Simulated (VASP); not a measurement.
# Ir in VASP: notebook, part 2 of 2

VASP 6.6.1. The steps go on from the part before.

## 5. Single point, r2SCAN (uniaxial strain along a: -1.0 %, then relaxed in part)

The input, POSCAR:

```
Ir
1.0
    1.9028678910      1.9028678910      0.0000000000
   -1.9238589627      1.9238589627      0.0000000000
    0.0000000000      0.0000000000      3.8581605434
Ir
2
Direct
    0.0000000000      0.0000000000      0.0000000000
    0.5000000000      0.5000000000      0.5000000000
```

The input, INCAR.step1:

```
SYSTEM = Ir
PREC = Accurate ; ENCUT = 520
ISMEAR = 0 ; SIGMA = 0.1
LREAL = .FALSE. ; LASPH = .TRUE.
NELM = 60 ; NBANDS = 16
GGA = PE ; ALGO = Normal
EDIFF = 1E-4 ; LWAVE = .TRUE.
LCHARG = .FALSE.
```

The input, INCAR.step2:

```
SYSTEM = Ir
PREC = Accurate ; ENCUT = 520
EDIFF = 1E-6 ; ISMEAR = 0
SIGMA = 0.1 ; LREAL = .FALSE.
LASPH = .TRUE. ; NELM = 60
ALGO = Normal ; ISIF = 2
LWAVE = .FALSE. ; LCHARG = .FALSE.
METAGGA = R2SCAN ; LMIXTAU = .TRUE.
NBANDS = 16 ; ISTART = 1
```

The input, KPOINTS:

```
Automatic mesh
0
G
  20 20 14
  0 0 0
```

Potentials or basis: VASP PAW PBE potentials, release 64 (Ir).

Started as:

```bash
cat potpaw_PBE.64/Ir/POTCAR > POTCAR
cp INCAR.step1 INCAR
mpirun -np 1 vasp_std > vasp.out
cp INCAR.step2 INCAR
mpirun -np 1 vasp_std > vasp.out
```

OUTCAR:

```text
SYSTEM = Ir
   PREC = Accurate
   ENCUT = 520
   EDIFF = 1E-6
   ISMEAR = 0
   LREAL = .FALSE.
   LASPH = .TRUE.
   NELM = 60
   ISIF = 2
   METAGGA = R2SCAN
   ISTART = 1

 ion  position               nearest neighbor table
   1  0.000  0.000  0.000-   2 2.72   2 2.72   2 2.72   2 2.72   2 2.72   2 2.72   2 2.72   2 2.72

   2  0.500  0.500  0.500-   1 2.72   1 2.72   1 2.72   1 2.72   1 2.72   1 2.72   1 2.72   1 2.72

  LATTYP: Found a simple orthorhombic cell.
 ALAT       =     2.6910615789
 B/A-ratio  =     1.0110312817
 C/A-ratio  =     1.4336946333

  Lattice vectors:

 A1 = (   1.9028678910,   1.9028678910,   0.0000000000)
 A2 = (  -1.9238589627,   1.9238589627,   0.0000000000)
 A3 = (   0.0000000000,   0.0000000000,   3.8581605434)

Analysis of symmetry for initial positions (statically):
=====================================================================
 Subroutine PRICEL returns following result:

  LATTYP: Found a body centered orthorhombic cell.
 ALAT       =     2.6910615789
 B/A-ratio  =     1.0110312817
 C/A-ratio  =     1.4336946333

  Lattice vectors:

 A1 = (   0.0104955359,  -1.9133634269,  -1.9290802717)
 A2 = (  -0.0104955359,   1.9133634269,  -1.9290802717)
 A3 = (   1.9133634268,  -0.0104955358,   1.9290802717)

   2 primitive cells build up your supercell.

 Routine SETGRP: Setting up the symmetry group for a
 simple orthorhombic supercell.

 Subroutine GETGRP returns: Found  8 space group operations
 (whereof  8 operations were pure point group operations)
 out of a pool of  8 trial point group operations.

The static configuration has the point symmetry D_2h.

Analysis of symmetry for dynamics (positions and initial velocities):
=====================================================================
 Subroutine PRICEL returns following result:

  LATTYP: Found a body centered orthorhombic cell.
 ALAT       =     2.6910615789
 B/A-ratio  =     1.0110312817
 C/A-ratio  =     1.4336946333

  Lattice vectors:

 A1 = (   0.0104955359,  -1.9133634269,  -1.9290802717)
 A2 = (  -0.0104955359,   1.9133634269,  -1.9290802717)
 A3 = (   1.9133634268,  -0.0104955358,   1.9290802717)

   2 primitive cells build up your supercell.

 Routine SETGRP: Setting up the symmetry group for a
 simple orthorhombic supercell.

 Subroutine GETGRP returns: Found  8 space group operations
 (whereof  8 operations were pure point group operations)
 out of a pool of  8 trial point group operations.

The dynamic configuration has the point symmetry D_2h.

 Subroutine INISYM returns: Found  8 space group operations
 (whereof  8 operations are pure point group operations),
 and found     2 'primitive' translations

----------------------------------------------------------------------------------------

                                     Primitive cell

  volume of cell :      14.1241

  direct lattice vectors                    reciprocal lattice vectors
     0.010495536 -1.913363427 -1.929080272     0.259894311 -0.259894311 -0.259190873
    -0.010495536  1.913363427 -1.929080272     0.262761279  0.262761279 -0.259190873
     1.913363427 -0.010495536  1.929080272     0.522655590  0.002866967  0.000000000
[... 30 lines left out ...]
     0.000000000  0.000000000  0.000000000

 Subroutine IBZKPT returns following result:
 ===========================================

 Found    968 irreducible k-points:

 Following reciprocal coordinates:
            Coordinates               Weight
  0.000000  0.000000  0.000000      1.000000
  0.050000  0.000000  0.000000      2.000000
  0.100000  0.000000  0.000000      2.000000
  0.150000  0.000000  0.000000      2.000000
  0.200000  0.000000  0.000000      2.000000
  0.250000  0.000000  0.000000      2.000000
[... 16 lines left out ...]
  0.000000  0.100000  0.000000      2.000000
  0.050000  0.100000  0.000000      4.000000
 [... further k-points ...]
   k-points           NKPTS =    968   k-points in BZ     NKDIM =    968   number of bands    NBANDS=     16
   number of dos      NEDOS =    301   number of ions     NIONS =      2
   total plane-waves  NPLWV =  12000
   dimension x,y,z NGX =    20 NGY =   20 NGZ =   30
   dimension x,y,z NGXF=    40 NGYF=   40 NGZF=   60
   ions per type =               2
   NGX,Y,Z   is equivalent  to a cutoff of  12.36, 12.22, 12.93 a.u.
   NGXF,Y,Z  is equivalent  to a cutoff of  24.71, 24.44, 25.85 a.u.
 SYSTEM =  Ir
   PREC   = accura    normal or accurate (medium, high low for compatibility)
   ISTART =      1    job   : 0-new  1-cont  2-samecut
   ICHARG =      0    charge: 1-file 2-atom 10-const
   ISPIN  =      1    spin polarized calculation?
   LNONCOLLINEAR =      F non collinear calculations
   LSORBIT =      F    spin-orbit coupling
   LASPH  =      T    aspherical Exc in radial PAW
   ENCUT  =  520.0 eV  38.22 Ry    6.18 a.u.   5.00  5.06  7.17*2*pi/ulx,y,z
   NELM   =     60;   NELMIN=  2; NELMDL=  0     # of ELM steps
   EDIFF  = 0.1E-05   stopping-criterion for ELM
   LREAL  =      F    real-space projection
   EDIFFG = 0.1E-04   stopping-criterion for IOM
   NSW    =      0    number of steps for IOM
   IBRION =     -1    ionic relax: 0-MD 1-quasi-New 2-CG
   NFREE  =      0    steps in history (QN), initial steepest desc. (CG)
   ISIF   =      2    stress and relaxation
   ISYM   =      2    0-nonsym 1-usesym 2-fastsym
   POTIM  = 0.5000    time-step for ionic-motion
   TEBEG  =    0.0;   TEEND  =   0.0 temperature during run
   PSTRESS=    0.0 pullay stress
   NELECT =      18.0000    total number of electrons
   NUPDOWN=      -1.0000    fix difference up-down
   EMIN   =  10.00;   EMAX   =-10.00  energy-range for DOS
   EFERMI =   0.00;   METHOD = LEGACY
   ISMEAR =     0;   SIGMA  =   0.10  broadening in eV -4-tet -1-fermi 0-gaus
   EFERMI_NEDOS =   21; number of points for ismear=-14 and -15
   IALGO  =     38    algorithm
   IMIX   =      4    mixing-type and parameters
     AMIX     =   0.40;   BMIX     =  1.00
     AMIX_MAG =   1.60;   BMIX_MAG =  1.00
  volume/ion in A,a.u.               =      14.12        95.31
  Fermi-wavevector in a.u.,A,eV,Ry     =   1.408753  2.662158 27.001930  1.984586
  Thomas-Fermi vector in A             =   2.530879
   LORBIT       =      0    0 simple, 1 ext, 2 COOP (PROOUT), +10 PAW based schemes
   METAGGA = R2SCAN    functional components
   LHFCALC =     F    Hartree Fock is set to
   AEXX    =    0.0000 exact exchange contribution
   IVDW    =     0    specifies the selected vdW correction
   LEPSILON=     F    determine dielectric tensor
   LRPA    =     F    only Hartree local field effects (RPA)
 non-spin polarized calculation
 Gauss-broadening in eV      SIGMA  =   0.10
  energy-cutoff  :      520.00
  volume of cell :       28.25
 maximum number of plane-waves:       778
   NGX = 11   NGY = 11   NGZ = 15

 number of electron      17.9999998 magnetization

 Free energy of the ion-electron system (eV)
  ---------------------------------------------------
  ext. energy  EPLUGINS =         0.00000000
  ---------------------------------------------------
  free energy    TOTEN  =      -104.72996034 eV

  energy without entropy =     -104.72208140  energy(sigma->0) =     -104.72602087

 E-fermi :  10.1820     XC(G=0): -15.3396

 val. band max:       10.1809803043   @ k =   0.0000   0.3500   0.2857
 cond. band min:      10.1837704205   @ k =   0.4000   0.4000   0.0714
 fundamental gap:      0.0027901162
 Fermi energy:        10.1820057105

 k-point     1 :       0.0000    0.0000    0.0000
  band No.  band energies     occupation
      1      -1.3421      2.00000
      2       1.9664      2.00000
      3       2.5647      2.00000
      4       6.1167      2.00000
      5       6.1432      2.00000
      6       6.3221      2.00000
[... 433 lines left out ...]
      3       2.8373      2.00000
      4       5.9112      2.00000
      5       6.3195      2.00000
      6       6.4778      2.00000
[... 8 lines left out ...]
     15      23.6012      0.00000
     16      25.9543      0.00000

 [... further k-points ...]

------------------------ aborting loop because EDIFF is reached ----------------------------------------

  FORCE on cell =-STRESS in cart. coord.  units (eV):
  Direction    XX          YY          ZZ          XY          YZ          ZX
  --------------------------------------------------------------------------------------
  -------------------------------------------------------------------------------------
  Total        1.0254520      1.0254520      0.4493727      0.5820669      0.0000000      0.0000000
  in kB       58.1612563     58.1612563     25.4873750     33.0134809      0.0000000      0.0000000
  external PRESSURE =      47.2699625 kB  Pullay stress =       0.0000000 kB

 VOLUME and BASIS-vectors are now :
 -----------------------------------------------------------------------------
  energy-cutoff  :      520.00
  volume of cell :       28.25
      direct lattice vectors                 reciprocal lattice vectors
     1.902867891  1.902867891  0.000000000     0.262761279  0.262761279  0.000000000
    -1.923858963  1.923858963  0.000000000    -0.259894311  0.259894311  0.000000000
     0.000000000  0.000000000  3.858160543     0.000000000  0.000000000  0.259190873

 POSITION                                       TOTAL-FORCE (eV/Angst)
 -----------------------------------------------------------------------------------
      0.00000      0.00000      0.00000        -0.000000     -0.000000     -0.000000
     -0.01050      1.91336      1.92908         0.000000      0.000000      0.000000
 -----------------------------------------------------------------------------------
    total drift:                               -0.000000      0.000000      0.000000

  FREE ENERGIE OF THE ION-ELECTRON SYSTEM (eV)
  ---------------------------------------------------
  free  energy   TOTEN  =      -104.7299603384 eV

  energy  without entropy=     -104.7220814004  energy(sigma->0) =     -104.72602087
```

It took 27 min on 1 thread of Intel Xeon 8259CL, shared host; peak memory 0.45 GiB.

Results:

- Free energy: -104.7300 eV
- Pressure: 4.7 GPa
- Band gap on the k mesh: zero (bands 9 and 10 overlap by 3.50 eV)

Stress tensor (GPa, compression positive):
```
5.82 3.30 0.00
3.30 5.82 0.00
0.00 0.00 2.55
```

Levels at points of the mesh, in eV from the Fermi level:
```tsv
k point	band 7	band 8	band 9	band 10	band 11	band 12
(0.00, 0.00, 0.00)	-1.34	-1.19	0.88	1.59	1.59	1.68
(0.50, 0.00, 0.00)	-2.62	-2.62	-1.37	-1.37	3.24	3.24
(0.00, 0.50, 0.00)	-2.43	-2.43	-1.29	-1.29	2.97	2.97
(0.50, 0.50, 0.00)	1.54	1.54	1.66	1.66	1.87	1.87
(0.00, 0.00, 0.50)	-1.92	-1.92	-1.80	-1.80	-0.23	-0.23
(0.50, 0.00, 0.50)	-0.62	-0.62	0.90	0.90	1.05	1.05
(0.00, 0.50, 0.50)	-0.74	-0.74	0.93	0.93	0.96	0.96
(0.50, 0.50, 0.50)	-1.89	-1.89	1.66	1.66	8.86	8.86
```

Caveat: the cell differs from its parent crystal (uniaxial strain along a: -1.0 %, then relaxed in part); the cell stands under pressure; the PAW data sets were made with another functional, which shifts forces and pressure a little; spin-orbit coupling is left out, which moves the levels of the heavy elements.

## 6. Summary

```tsv
task	cell	k mesh	cutoff (eV)	gap on the mesh (eV)	pressure (GPa)
relaxation of cell and atoms	relaxed to 25 GPa from a = 2.665 Å, angles 60.0°, 1 atom, atomic positions A	18 × 18 × 18	600	none	24.9
relaxation of cell and atoms	relaxed to 12 GPa from a = 2.691 Å, angles 60.0°, 1 atom, atomic positions A	18 × 18 × 18	600	none	12.0
relaxation of cell and atoms	relaxed to 4 GPa from a = 2.709 Å, angles 60.0°, 1 atom, atomic positions A	18 × 18 × 18	600	none	4.0
single point	a = 2.691, b = 2.721, c = 3.858 Å, 2 atoms, atomic positions B	20 × 20 × 14	520	none	4.7
```

Alike in all rows: level r2SCAN; potentials or basis VASP PAW PBE potentials, release 64 (Ir); no spin polarisation; smearing gaussian 0.1 eV.

Caveats: the PAW data sets were made with another functional, which shifts forces and pressure a little; spin-orbit coupling is left out, which moves the levels of the heavy elements; the cell is relaxed towards a set pressure, so the run minimises the enthalpy, not the energy (at least some runs); the cell stands under pressure (at least some runs).

Total energies depend on the potentials used, so only differences within one code and one set of settings carry meaning.
